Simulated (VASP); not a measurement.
# Al2W3 (P6/mmm) in VASP: further runs

The runs below take Al2W3 through single point, with PBE.

Everything below comes from runs of VASP 6.6.1. Logs are shortened: lines on timing, memory, paths and dates and some standing lists are left out, and cuts for length are marked.

## 1. The cell of the first run

It takes space group P6/mmm (No. 191, hexagonal). The conventional cell has a = 5.199 Å, b = 5.199 Å, c = 4.662 Å, α = 90.00°, β = 90.00°, γ = 120.00°. Within 3.7 Å of Al (site symmetry -6m2) lie 6 W at 2.77 Å and 3 Al at 3.00 Å. Within 3.4 Å of W (site symmetry mmm) lie 4 W at 2.60 Å and 4 Al at 2.77 Å.

The cell was generated, and may not be a known phase.

## 2. Single point, PBE

INCAR

```
SYSTEM = Al2W3
  PREC = Accurate
  ENCUT = 500
  EDIFF = 1E-6
  ISMEAR = 0
  SIGMA = 0.2
  LREAL = .FALSE.
  LASPH = .TRUE.
  NELM = 120
  ALGO = Normal
  ISIF = 2
  LWAVE = .FALSE.
  LCHARG = .TRUE.
  GGA = PE
  LELF = .TRUE.
  LVHAR = .TRUE.
  NBANDS = 32
  GGA_COMPAT = .FALSE.
```

KPOINTS

```
Automatic mesh
0
G
  4 4 3
  0 0 0
```

POSCAR

```
Al2W3
1.0
    5.1992299530      0.0000000034      0.0000000000
   -2.5996149794      4.5026652178      0.0000000000
    0.0000000000      0.0000000000      4.6624137402
Al W
2 3
Direct
    0.3333333333      0.6666666667      0.4999957247
    0.6666666667      0.3333333333      0.5000042753
    0.5000000000      0.0000000000      0.0000000000
    0.0000000000      0.5000000000      0.0000000000
    0.5000000000      0.5000000000      0.0000000000
```

Potentials or basis: VASP PAW PBE potentials, release 64 (Al, W_sv).

Run with:

```sh
> cat potpaw_PBE.64/Al/POTCAR potpaw_PBE.64/W_sv/POTCAR > POTCAR
> mpirun -np 1 vasp_std > vasp.out
```

OUTCAR:

```text
SYSTEM = Al2W3
   PREC = Accurate
   ENCUT = 500
   EDIFF = 1E-6
   ISMEAR = 0
   LREAL = .FALSE.
   LASPH = .TRUE.
   NELM = 120
   ISIF = 2
   GGA = PE

 ion  position               nearest neighbor table
   1  0.333  0.667  0.500-   4 2.77   3 2.77   5 2.77   4 2.77   3 2.77   5 2.77   2 3.00   2 3.00
                             2 3.00
   2  0.667  0.333  0.500-   4 2.77   3 2.77   5 2.77   4 2.77   3 2.77   5 2.77   1 3.00   1 3.00
                             1 3.00
   3  0.500  0.000  0.000-   5 2.60   5 2.60   4 2.60   4 2.60   1 2.77   2 2.77   2 2.77   1 2.77

   4  0.000  0.500  0.000-   5 2.60   5 2.60   3 2.60   3 2.60   1 2.77   2 2.77   2 2.77   1 2.77

   5  0.500  0.500  0.000-   4 2.60   4 2.60   3 2.60   3 2.60   1 2.77   2 2.77   2 2.77   1 2.77

  LATTYP: Found a hexagonal cell.
 ALAT       =     5.1992299530
 C/A-ratio  =     0.8967508232

  Lattice vectors:

 A1 = (   5.1992299530,   0.0000000034,   0.0000000000)
 A2 = (  -2.5996149794,   4.5026652178,   0.0000000000)
 A3 = (   0.0000000000,   0.0000000000,   4.6624137402)

Analysis of symmetry for initial positions (statically):
=====================================================================
 Subroutine PRICEL returns:
 Original cell was already a primitive cell.

 Routine SETGRP: Setting up the symmetry group for a
 hexagonal supercell.

 Subroutine GETGRP returns: Found 12 space group operations
 (whereof 12 operations were pure point group operations)
 out of a pool of 24 trial point group operations.

The static configuration has the point symmetry D_3d.

Analysis of symmetry for dynamics (positions and initial velocities):
=====================================================================
 Subroutine PRICEL returns:
 Original cell was already a primitive cell.

 Routine SETGRP: Setting up the symmetry group for a
 hexagonal supercell.

 Subroutine GETGRP returns: Found 12 space group operations
 (whereof 12 operations were pure point group operations)
 out of a pool of 24 trial point group operations.

The dynamic configuration has the point symmetry D_3d.

 Subroutine INISYM returns: Found 12 space group operations
 (whereof 12 operations are pure point group operations),
 and found     1 'primitive' translations

----------------------------------------------------------------------------------------

                                     Primitive cell

  volume of cell :     109.1489

  direct lattice vectors                    reciprocal lattice vectors
     5.199229953  0.000000003  0.000000000     0.192336175  0.111045342  0.000000000
    -2.599614979  4.502665218  0.000000000    -0.000000000  0.222090684  0.000000000
     0.000000000  0.000000000  4.662413740     0.000000000  0.000000000  0.214481180

  length of vectors
     5.199229953  5.199229953  4.662413740     0.222090684  0.222090684  0.214481180

  position of ions in fractional coordinates (direct lattice)
     0.333333333  0.666666667  0.499995725
     0.666666667  0.333333333  0.500004275
     0.500000000  0.000000000  0.000000000
     0.000000000  0.500000000  0.000000000
     0.500000000  0.500000000  0.000000000

  ion indices of the primitive-cell ions
   primitive index   ion index
                 1           1
                 2           2
                 3           3
                 4           4
                 5           5

----------------------------------------------------------------------------------------

 KPOINTS: Automatic mesh

Automatic generation of k-mesh.
 Grid dimensions read from file:
 generate k-points for:    4    4    3

 Generating k-lattice:

  Cartesian coordinates                     Fractional coordinates (reciprocal lattice)
     0.048084044  0.027761336  0.000000000     0.250000000  0.000000000  0.000000000
    -0.000000000  0.055522671  0.000000000     0.000000000  0.250000000  0.000000000
     0.000000000  0.000000000  0.071493727     0.000000000  0.000000000  0.333333333

  Length of vectors
     0.055522671  0.055522671  0.071493727

  Shift w.r.t. Gamma in fractional coordinates (k-lattice)
     0.000000000  0.000000000  0.000000000

 Subroutine IBZKPT returns following result:
 ===========================================

 Found      9 irreducible k-points:

 Following reciprocal coordinates:
            Coordinates               Weight
  0.000000  0.000000  0.000000      1.000000
  0.250000  0.000000  0.000000      6.000000
  0.500000  0.000000  0.000000      3.000000
  0.250000  0.250000  0.000000      6.000000
  0.000000  0.000000  0.333333      2.000000
  0.250000  0.000000  0.333333      6.000000
  0.000000  0.250000  0.333333      6.000000
  0.500000  0.000000  0.333333      6.000000
  0.250000  0.250000  0.333333     12.000000
   k-points           NKPTS =      9   k-points in BZ     NKDIM =      9   number of bands    NBANDS=     32
   number of dos      NEDOS =    301   number of ions     NIONS =      5
   total plane-waves  NPLWV =  57600
   dimension x,y,z NGX =    40 NGY =   40 NGZ =   36
   dimension x,y,z NGXF=    80 NGYF=   80 NGZF=   72
   ions per type =               2   3
   NGX,Y,Z   is equivalent  to a cutoff of  12.79, 12.79, 12.84 a.u.
   NGXF,Y,Z  is equivalent  to a cutoff of  25.58, 25.58, 25.67 a.u.
 SYSTEM =  Al2W3
   PREC   = accura    normal or accurate (medium, high low for compatibility)
   ISTART =      0    job   : 0-new  1-cont  2-samecut
   ICHARG =      2    charge: 1-file 2-atom 10-const
   ISPIN  =      1    spin polarized calculation?
   LNONCOLLINEAR =      F non collinear calculations
   LSORBIT =      F    spin-orbit coupling
   LASPH  =      T    aspherical Exc in radial PAW
   ENCUT  =  500.0 eV  36.75 Ry    6.06 a.u.   9.48  9.48  8.50*2*pi/ulx,y,z
   NELM   =    120;   NELMIN=  2; NELMDL= -5     # of ELM steps
   EDIFF  = 0.1E-05   stopping-criterion for ELM
   LREAL  =      F    real-space projection
   EDIFFG = 0.1E-04   stopping-criterion for IOM
   NSW    =      0    number of steps for IOM
   IBRION =     -1    ionic relax: 0-MD 1-quasi-New 2-CG
   NFREE  =      0    steps in history (QN), initial steepest desc. (CG)
   ISIF   =      2    stress and relaxation
   ISYM   =      2    0-nonsym 1-usesym 2-fastsym
   POTIM  = 0.5000    time-step for ionic-motion
   TEBEG  =    0.0;   TEEND  =   0.0 temperature during run
   PSTRESS=    0.0 pullay stress
   NELECT =      48.0000    total number of electrons
   NUPDOWN=      -1.0000    fix difference up-down
   EMIN   =  10.00;   EMAX   =-10.00  energy-range for DOS
   EFERMI =   0.00;   METHOD = LEGACY
   ISMEAR =     0;   SIGMA  =   0.20  broadening in eV -4-tet -1-fermi 0-gaus
   EFERMI_NEDOS =   21; number of points for ismear=-14 and -15
   IALGO  =     38    algorithm
   IMIX   =      4    mixing-type and parameters
     AMIX     =   0.40;   BMIX     =  1.00
     AMIX_MAG =   1.60;   BMIX_MAG =  1.00
  volume/ion in A,a.u.               =      21.83       147.31
  Fermi-wavevector in a.u.,A,eV,Ry     =   1.244941  2.352597 21.087369  1.549878
  Thomas-Fermi vector in A             =   2.379185
   LORBIT       =      0    0 simple, 1 ext, 2 COOP (PROOUT), +10 PAW based schemes
   GGA     = PE    functional components
   LHFCALC =     F    Hartree Fock is set to
   AEXX    =    0.0000 exact exchange contribution
   IVDW    =     0    specifies the selected vdW correction
   LEPSILON=     F    determine dielectric tensor
   LRPA    =     F    only Hartree local field effects (RPA)
 non-spin polarized calculation
 Gauss-broadening in eV      SIGMA  =   0.20
  energy-cutoff  :      500.00
  volume of cell :      109.15
 maximum number of plane-waves:      2825
 NGX is ok and might be reduce to    40

 number of electron      48.0000003 magnetization

 Free energy of the ion-electron system (eV)
  ---------------------------------------------------
  ext. energy  EPLUGINS =         0.00000000
  ---------------------------------------------------
  free energy    TOTEN  =       -41.42333865 eV

  energy without entropy =      -41.30250529  energy(sigma->0) =      -41.36292197

 E-fermi :   5.7739     XC(G=0): -10.3452

 val. band max:        5.6840835319   @ k =   0.5000   0.0000   0.3333
 cond. band min:       5.7810292327   @ k =   0.5000   0.0000   0.0000
 fundamental gap:      0.0969457008
 Fermi energy:         5.7738702711

 k-point     1 :       0.0000    0.0000    0.0000
  band No.  band energies     occupation
      1     -67.7769      2.00000
      2     -67.6089      2.00000
      3     -67.6089      2.00000
      4     -33.0325      2.00000
      5     -32.3254      2.00000
      6     -32.3254      2.00000
[... 24 lines left out ...]
     31       9.2511      0.00000
     32      10.5910      0.00000

 k-point     2 :       0.2500    0.0000    0.0000
  band No.  band energies     occupation
      1     -67.7557      2.00000
      2     -67.6305      2.00000
      3     -67.6088      2.00000
      4     -32.8513      2.00000
      5     -32.2878      2.00000
      6     -32.1903      2.00000
[... 24 lines left out ...]
     31       9.3040      0.00000
     32      10.8199      0.00000

 k-point     3 :       0.5000    0.0000    0.0000
  band No.  band energies     occupation
      1     -67.7213      2.00000
      2     -67.6653      2.00000
      3     -67.6089      2.00000
      4     -32.6386      2.00000
      5     -32.0470      2.00000
      6     -31.9898      2.00000
[... 24 lines left out ...]
     31       9.2467      0.00000
     32      11.3255      0.00000

 k-point     4 :       0.2500    0.2500    0.0000
  band No.  band energies     occupation
      1     -67.7213      2.00000
      2     -67.6653      2.00000
      3     -67.6089      2.00000
      4     -32.5719      2.00000
      5     -32.2588      2.00000
      6     -32.0471      2.00000
[... 129 lines left out ...]
     31       9.1009      0.00000
     32       9.1656      0.00000

 k-point     8 :       0.5000    0.0000    0.3333
  band No.  band energies     occupation
      1     -67.7212      2.00000
      2     -67.6653      2.00000
      3     -67.6089      2.00000
      4     -32.6382      2.00000
      5     -32.0495      2.00000
      6     -31.9895      2.00000
[... 24 lines left out ...]
     31       8.9357      0.00000
     32       9.0821      0.00000

 k-point     9 :       0.2500    0.2500    0.3333
  band No.  band energies     occupation
      1     -67.7213      2.00000
      2     -67.6653      2.00000
      3     -67.6089      2.00000
      4     -32.5715      2.00000
      5     -32.2586      2.00000
      6     -32.0496      2.00000
[... 24 lines left out ...]
     31       8.4002      0.00000
     32       8.4085      0.00000

------------------------ aborting loop because EDIFF is reached ----------------------------------------

  FORCE on cell =-STRESS in cart. coord.  units (eV):
  Direction    XX          YY          ZZ          XY          YZ          ZX
  --------------------------------------------------------------------------------------
  -------------------------------------------------------------------------------------
  Total        0.7560214      0.7560214     -0.0071543      0.0000000     -0.0000000     -0.0000000
  in kB       11.0975005     11.0975005     -0.1050169      0.0000000     -0.0000000     -0.0000000
  external PRESSURE =       7.3633280 kB  Pullay stress =       0.0000000 kB

 VOLUME and BASIS-vectors are now :
 -----------------------------------------------------------------------------
  energy-cutoff  :      500.00
  volume of cell :      109.15
      direct lattice vectors                 reciprocal lattice vectors
     5.199229953  0.000000003  0.000000000     0.192336175  0.111045342  0.000000000
    -2.599614979  4.502665218  0.000000000    -0.000000000  0.222090684  0.000000000
     0.000000000  0.000000000  4.662413740     0.000000000  0.000000000  0.214481180

 POSITION                                       TOTAL-FORCE (eV/Angst)
 -----------------------------------------------------------------------------------
     -0.00000      3.00178      2.33119        -0.000000     -0.000000      0.000265
      2.59961      1.50089      2.33123         0.000000      0.000000     -0.000265
      2.59961      0.00000      0.00000        -0.000000      0.000000      0.000000
     -1.29981      2.25133      0.00000        -0.000000      0.000000      0.000000
      1.29981      2.25133      0.00000        -0.000000      0.000000      0.000000
 -----------------------------------------------------------------------------------
    total drift:                               -0.000000      0.000000     -0.000000

  FREE ENERGIE OF THE ION-ELECTRON SYSTEM (eV)
  ---------------------------------------------------
  free  energy   TOTEN  =       -41.4233386513 eV

  energy  without entropy=      -41.3025052911  energy(sigma->0) =      -41.36292197
```

It took 53 s on 1 thread of Intel Xeon (Emerald Rapids), shared host; peak memory 0.23 GiB.

What came out:

- Free energy: -41.4233 eV
- Pressure: 0.7 GPa
- Band gap on the k mesh: zero (bands 24 and 25 overlap by 0.44 eV)

Levels at points of the mesh, in eV from the Fermi level:
```tsv
k point	band 22	band 23	band 24	band 25	band 26	band 27
(0.00, 0.00, 0.00)	-1.36	-1.36	-0.78	1.69	1.69	3.09
(0.50, 0.00, 0.00)	-0.87	-0.18	-0.12	0.01	0.02	0.67
```

Caveat: the k points lie up to 0.45 Å⁻¹ apart; spin-orbit coupling is left out, which moves the levels of the heavy elements.

(Part 1 of 2 ends here.)

The gap in the log of VASP goes by the Fermi energy; the results here count the filled bands.